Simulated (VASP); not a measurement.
# Ir3C in VASP: single point with PBE

Aim: the single point of Ir3C with PBE.

Program: VASP 6.6.1. These are calculated values, not measurements. Logs are shortened: lines on timing, memory, paths and dates and some standing lists are left out, and cuts for length are marked.

## 1. The cell of the first run

The cell holds a slab with vacuum, 4 atoms: a = 2.737 Å, b = 2.737 Å, c = 19.188 Å, α = 90.00°, β = 90.00°, γ = 90.00°.

## 2. Single point, PBE

INCAR

```
SYSTEM = Ir3C
PREC = Accurate ; ENCUT = 520
EDIFF = 1E-6 ; ISMEAR = 0
SIGMA = 0.1 ; LREAL = .False.
LASPH = .True. ; NELM = 80
ALGO = Normal ; ISIF = 2
LWAVE = .False. ; LCHARG = .False.
LDIPOL = .True. ; IDIPOL = 3
DIPOL = 0.5 0.5 0.348 ; GGA = PE
NBANDS = 24
```

KPOINTS

```
Automatic mesh
0
Gamma
  10 10 1
  0 0 0
```

POSCAR

```
Ir3C
1.0
    2.7367600872      0.0000000000      0.0000000000
    0.0000000000      2.7367600872      0.0000000000
    0.0000000000      0.0000000000     19.1883373414
Ir C
3 1
Direct
    0.5000000000      0.5000000000      0.2084599582
    0.0000000000      0.0000000000      0.3045662606
    0.5000000000      0.5000000000      0.4006776202
    0.6666666667      0.8333333333      0.4785929979
```

Potentials or basis: VASP PAW PBE potentials, release 64 (Ir, C).

Started as:

```sh
cat potpaw_PBE.64/Ir/POTCAR potpaw_PBE.64/C/POTCAR > POTCAR
mpirun -np 1 vasp_std > vasp.out
```

OUTCAR:

```text
SYSTEM = Ir3C
   PREC = Accurate
   ENCUT = 520
   EDIFF = 1E-6
   ISMEAR = 0
   LREAL = .False.
   LASPH = .True.
   NELM = 80
   ISIF = 2
   GGA = PE

 ion  position               nearest neighbor table
   1  0.500  0.500  0.208-   2 2.67   2 2.67   2 2.67   2 2.67
   2  0.000  0.000  0.305-   1 2.67   1 2.67   1 2.67   1 2.67   3 2.67   3 2.67   3 2.67   3 2.67

   3  0.500  0.500  0.401-   4 1.81   4 2.40   2 2.67   2 2.67   2 2.67   2 2.67
   4  0.667  0.833  0.479-   3 1.81   3 2.40

  LATTYP: Found a simple tetragonal cell.
 ALAT       =     2.7367600872
 C/A-ratio  =     7.0113333760

  Lattice vectors:

 A1 = (   2.7367600872,   0.0000000000,   0.0000000000)
 A2 = (   0.0000000000,   2.7367600872,   0.0000000000)
 A3 = (   0.0000000000,   0.0000000000,  19.1883373414)

Analysis of symmetry for initial positions (statically):
=====================================================================
 Subroutine PRICEL returns:
 Original cell was already a primitive cell.

 Routine SETGRP: Setting up the symmetry group for a
 simple tetragonal supercell.

 Subroutine GETGRP returns: Found  1 space group operations
 (whereof  1 operations were pure point group operations)
 out of a pool of 16 trial point group operations.

The static configuration has the point symmetry C_1 .

Analysis of symmetry for dynamics (positions and initial velocities):
=====================================================================
 Subroutine PRICEL returns:
 Original cell was already a primitive cell.

 Routine SETGRP: Setting up the symmetry group for a
 simple tetragonal supercell.

 Subroutine GETGRP returns: Found  1 space group operations
 (whereof  1 operations were pure point group operations)
 out of a pool of 16 trial point group operations.

The dynamic configuration has the point symmetry C_1 .

 Subroutine INISYM returns: Found  1 space group operations
 (whereof  1 operations are pure point group operations),
 and found     1 'primitive' translations

----------------------------------------------------------------------------------------

                                     Primitive cell

  volume of cell :     143.7179

  direct lattice vectors                    reciprocal lattice vectors
     2.736760087  0.000000000  0.000000000     0.365395566  0.000000000  0.000000000
     0.000000000  2.736760087  0.000000000     0.000000000  0.365395566  0.000000000
     0.000000000  0.000000000 19.188337341     0.000000000  0.000000000  0.052114990

  length of vectors
     2.736760087  2.736760087 19.188337341     0.365395566  0.365395566  0.052114990

  position of ions in fractional coordinates (direct lattice)
     0.500000000  0.500000000  0.208459958
     0.000000000  0.000000000  0.304566261
     0.500000000  0.500000000  0.400677620
     0.666666667  0.833333333  0.478592998

  ion indices of the primitive-cell ions
   primitive index   ion index
                 1           1
                 2           2
                 3           3
                 4           4

----------------------------------------------------------------------------------------

 KPOINTS: Automatic mesh

Automatic generation of k-mesh.
 Grid dimensions read from file:
 generate k-points for:   10   10    1

 Generating k-lattice:

  Cartesian coordinates                     Fractional coordinates (reciprocal lattice)
     0.036539557  0.000000000  0.000000000     0.100000000  0.000000000  0.000000000
     0.000000000  0.036539557  0.000000000     0.000000000  0.100000000  0.000000000
     0.000000000  0.000000000  0.052114990     0.000000000  0.000000000  1.000000000

  Length of vectors
     0.036539557  0.036539557  0.052114990

  Shift w.r.t. Gamma in fractional coordinates (k-lattice)
     0.000000000  0.000000000  0.000000000

 Subroutine IBZKPT returns following result:
 ===========================================

 Found     52 irreducible k-points:

 Following reciprocal coordinates:
            Coordinates               Weight
  0.000000  0.000000  0.000000      1.000000
  0.100000  0.000000  0.000000      2.000000
  0.000000  0.100000  0.000000      2.000000
  0.200000  0.000000  0.000000      2.000000
  0.000000  0.200000  0.000000      2.000000
  0.300000  0.000000  0.000000      2.000000
[... 16 lines left out ...]
 -0.100000  0.400000  0.000000      2.000000
 -0.400000  0.100000  0.000000      2.000000
 [... further k-points ...]
   k-points           NKPTS =     52   k-points in BZ     NKDIM =     52   number of bands    NBANDS=     24
   number of dos      NEDOS =    301   number of ions     NIONS =      4
   total plane-waves  NPLWV =  57600
   dimension x,y,z NGX =    20 NGY =   20 NGZ =  144
   dimension x,y,z NGXF=    40 NGYF=   40 NGZF=  288
   ions per type =               3   1
   NGX,Y,Z   is equivalent  to a cutoff of  12.15, 12.15, 12.48 a.u.
   NGXF,Y,Z  is equivalent  to a cutoff of  24.30, 24.30, 24.95 a.u.
 SYSTEM =  Ir3C
   PREC   = accura    normal or accurate (medium, high low for compatibility)
   ISTART =      0    job   : 0-new  1-cont  2-samecut
   ICHARG =      2    charge: 1-file 2-atom 10-const
   ISPIN  =      1    spin polarized calculation?
   LNONCOLLINEAR =      F non collinear calculations
   LSORBIT =      F    spin-orbit coupling
   LASPH  =      T    aspherical Exc in radial PAW
   ENCUT  =  520.0 eV  38.22 Ry    6.18 a.u.   5.09  5.09 35.68*2*pi/ulx,y,z
   NELM   =     80;   NELMIN=  2; NELMDL= -5     # of ELM steps
   EDIFF  = 0.1E-05   stopping-criterion for ELM
   LREAL  =      F    real-space projection
   EDIFFG = 0.1E-04   stopping-criterion for IOM
   NSW    =      0    number of steps for IOM
   IBRION =     -1    ionic relax: 0-MD 1-quasi-New 2-CG
   NFREE  =      0    steps in history (QN), initial steepest desc. (CG)
   ISIF   =      2    stress and relaxation
   ISYM   =      2    0-nonsym 1-usesym 2-fastsym
   POTIM  = 0.5000    time-step for ionic-motion
   TEBEG  =    0.0;   TEEND  =   0.0 temperature during run
   PSTRESS=    0.0 pullay stress
   NELECT =      31.0000    total number of electrons
   NUPDOWN=      -1.0000    fix difference up-down
   EMIN   =  10.00;   EMAX   =-10.00  energy-range for DOS
   EFERMI =   0.00;   METHOD = LEGACY
   ISMEAR =     0;   SIGMA  =   0.10  broadening in eV -4-tet -1-fermi 0-gaus
   EFERMI_NEDOS =   21; number of points for ismear=-14 and -15
   IALGO  =     38    algorithm
   IMIX   =      4    mixing-type and parameters
     AMIX     =   0.40;   BMIX     =  1.00
     AMIX_MAG =   1.60;   BMIX_MAG =  1.00
  volume/ion in A,a.u.               =      35.93       242.46
  Fermi-wavevector in a.u.,A,eV,Ry     =   0.981805  1.855342 13.115208  0.963941
  Thomas-Fermi vector in A             =   2.112839
   LORBIT       =      0    0 simple, 1 ext, 2 COOP (PROOUT), +10 PAW based schemes
   GGA     = PE    functional components
   LHFCALC =     F    Hartree Fock is set to
   AEXX    =    0.0000 exact exchange contribution
   IVDW    =     0    specifies the selected vdW correction
   LEPSILON=     F    determine dielectric tensor
   LRPA    =     F    only Hartree local field effects (RPA)
 non-spin polarized calculation
 Gauss-broadening in eV      SIGMA  =   0.10
  energy-cutoff  :      520.00
  volume of cell :      143.72
 maximum number of plane-waves:      3910
   NGX = 11   NGY = 11   NGZ = 71

 dipolmoment           0.000000      0.000000     -0.149462 electrons x Angstroem

 number of electron      30.9999996 magnetization

 dipolmoment           0.000000      0.000000      0.035159 electrons x Angstroem

 Free energy of the ion-electron system (eV)
  ---------------------------------------------------
  ext. energy  EPLUGINS =         0.00000000
  ---------------------------------------------------
  free energy    TOTEN  =       -30.33508010 eV

  energy without entropy =      -30.31593430  energy(sigma->0) =      -30.32550720

 E-fermi :  -0.4967     XC(G=0):  -5.7754

 val. band max:       -0.5028918872   @ k =  -0.4000   0.1000   0.0000
 cond. band min:      -0.4839801921   @ k =   0.4000   0.2000   0.0000
 fundamental gap:      0.0189116951
 Fermi energy:        -0.4967416337

 k-point     1 :       0.0000    0.0000    0.0000
  band No.  band energies     occupation
      1     -13.1884      2.00000
      2     -10.0328      2.00000
      3      -8.2000      2.00000
      4      -7.7250      2.00000
      5      -7.4284      2.00000
      6      -6.2715      2.00000
[... 16 lines left out ...]
     23       5.0472      0.00000
     24       5.8053      0.00000

 k-point     2 :       0.1000    0.0000    0.0000
  band No.  band energies     occupation
      1     -13.0468      2.00000
      2      -9.8156      2.00000
      3      -8.0404      2.00000
      4      -7.5041      2.00000
      5      -7.2334      2.00000
      6      -6.1203      2.00000
[... 16 lines left out ...]
     23       5.2724      0.00000
     24       5.9952      0.00000

 k-point     3 :       0.0000    0.1000    0.0000
  band No.  band energies     occupation
      1     -13.0265      2.00000
      2      -9.8423      2.00000
      3      -7.9952      2.00000
      4      -7.5638      2.00000
      5      -7.2438      2.00000
      6      -6.1422      2.00000
[... 16 lines left out ...]
     23       5.2690      0.00000
     24       6.0095      0.00000
[... 514 lines left out ...]
 k-point    23 :      -0.1000    0.4000    0.0000
  band No.  band energies     occupation
      1     -11.7467      2.00000
      2      -8.1441      2.00000
      3      -7.4500      2.00000
      4      -6.3420      2.00000
      5      -6.0749      2.00000
      6      -5.1525      2.00000
[... 16 lines left out ...]
     23       5.9120      0.00000
     24       7.8945      0.00000

 k-point    24 :      -0.4000    0.1000    0.0000
  band No.  band energies     occupation
      1     -11.6448      2.00000
      2      -8.0785      2.00000
      3      -7.3714      2.00000
      4      -6.3773      2.00000
      5      -6.1431      2.00000
      6      -5.2621      2.00000
[... 16 lines left out ...]
     23       5.3970      0.00000
     24       7.9135      0.00000

 [... further k-points ...]

------------------------ aborting loop because EDIFF is reached ----------------------------------------

 vacuum level on the upper side and lower side of the slab       (xc-potential included)         0.286        -0.644

  FORCE on cell =-STRESS in cart. coord.  units (eV):
  Direction    XX          YY          ZZ          XY          YZ          ZX
  --------------------------------------------------------------------------------------
  -------------------------------------------------------------------------------------
  Total        1.6837591      1.4033138      4.6383544      0.9706252      2.6604384      0.4481991
  in kB       18.7706684     15.6442435     51.7087110     10.8206002     29.6587602      4.9965557
  external PRESSURE =      28.7078743 kB  Pullay stress =       0.0000000 kB

 VOLUME and BASIS-vectors are now :
 -----------------------------------------------------------------------------
  energy-cutoff  :      520.00
  volume of cell :      143.72
      direct lattice vectors                 reciprocal lattice vectors
     2.736760087  0.000000000  0.000000000     0.365395566  0.000000000  0.000000000
     0.000000000  2.736760087  0.000000000     0.000000000  0.365395566  0.000000000
     0.000000000  0.000000000 19.188337341     0.000000000  0.000000000  0.052114990

 POSITION                                       TOTAL-FORCE (eV/Angst)
 -----------------------------------------------------------------------------------
      1.36838      1.36838      4.00000        -0.127407     -0.290618     -0.067858
      0.00000      0.00000      5.84412        -0.045166     -0.292945     -2.086501
      1.36838      1.36838      7.68834         0.243351     -0.117094      1.774015
      1.82451      2.28063      9.18340        -0.070777      0.700657      0.380344
 -----------------------------------------------------------------------------------
    total drift:                                0.000143      0.000365     -0.000069

  FREE ENERGIE OF THE ION-ELECTRON SYSTEM (eV)
  ---------------------------------------------------
  free  energy   TOTEN  =       -30.3350801024 eV

  energy  without entropy=      -30.3159343030  energy(sigma->0) =      -30.32550720

 vacuum level on the upper side and lower side of the slab         5.861         4.902
```

Wall time 7 min (1 thread of Intel Xeon 8259CL, shared host); peak memory 0.33 GiB.

What came out:

| Quantity | Value |
| --- | --- |
| Free energy | -30.3351 eV |
| Largest force | 2.107 eV/Å |
| Band gap on the k mesh | zero (an odd number of electrons rules out a gap without spin polarisation) |

Forces on the atoms (eV/Å):
```
Ir  -0.127 -0.291 -0.068
Ir  -0.045 -0.293 -2.087
Ir   0.243 -0.117  1.774
C   -0.071  0.701  0.380
```

Levels at points of the mesh, in eV from the Fermi level:
| k point | band 14 | band 15 | band 16 | band 17 | band 18 | band 19 |
| --- | --- | --- | --- | --- | --- | --- |
| (0.00, 0.00, 0.00) | -1.27 | -0.47 | -0.16 | 0.54 | 0.57 | 0.80 |
| (0.50, 0.00, 0.00) | -0.83 | -0.16 | 0.34 | 0.49 | 1.27 | 2.10 |
| (0.00, 0.50, 0.00) | -1.12 | -0.21 | 0.30 | 0.51 | 0.91 | 2.16 |
| (0.50, 0.50, 0.00) | 0.84 | 1.01 | 1.22 | 1.58 | 1.94 | 2.33 |

Caveat: spin-orbit coupling is left out, which moves the levels of the heavy elements.
